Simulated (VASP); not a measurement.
Input of a VASP 6.6.1 run:

File INCAR:

```
SYSTEM = SnO
PREC = Accurate ; ENCUT = 1340
EDIFF = 1E-6 ; ISMEAR = -1
SIGMA = 0.02 ; LREAL = .False.
LASPH = .True. ; NELM = 120
ALGO = Normal ; ISIF = 2
LWAVE = .False. ; LCHARG = .True.
GGA = PE ; LELF = .True.
LVHAR = .True. ; NBANDS = 28
GGA_COMPAT = .False.
```

The input KPOINTS:

```
regular mesh
0
Gamma
  6 6 6
  0 0 0
```

POSCAR

```
SnO
1.0
    3.7546621811      0.0000000000      0.0000000000
    0.0000000000      3.7546621811      0.0000000000
    0.0000000000      0.0000000000      4.7108033556
Sn O
2 2
Direct
    0.0000000000      0.5000000000      0.2456701158
    0.5000000000      0.0000000000      0.7543298842
    0.5000000000      0.5000000000      0.0000000000
    0.0000000000      0.0000000000      0.0000000000
```

Potentials or basis: VASP PAW PBE potentials, release 64 (Sn_d, O_h).

The run is started by

```bash
$ cat potpaw_PBE.64/Sn_d/POTCAR potpaw_PBE.64/O_h/POTCAR > POTCAR
$ mpirun -np 1 vasp_std > vasp.out
```

Task: Estimate the largest force.

Result: 0.573 eV/Å.

Task: Predict the pressure.

Result: 7.5 GPa.

Task: What does it give for the band gap on the k mesh?

Result: Zero (bands 20 and 21 overlap by 0.34 eV).

Forces on the atoms (eV/Å):
```
Sn   0.000  0.000  0.573
Sn   0.000  0.000 -0.573
O    0.000  0.000  0.000
O    0.000  0.000  0.000
```

Caveat: the cell differs from its parent crystal (strain -1.0%); the cell stands under pressure; semilocal functionals underestimate gaps, and a narrow one can read as zero; spin-orbit coupling is left out, which moves the levels of the heavy elements.

Timing: the PBE single point behind this (4 atoms in its input) needed 4.1 min on one MPI rank of Intel Xeon Platinum 8259CL (Skylake/Cascade Lake). The host was shared, so the time is rough.
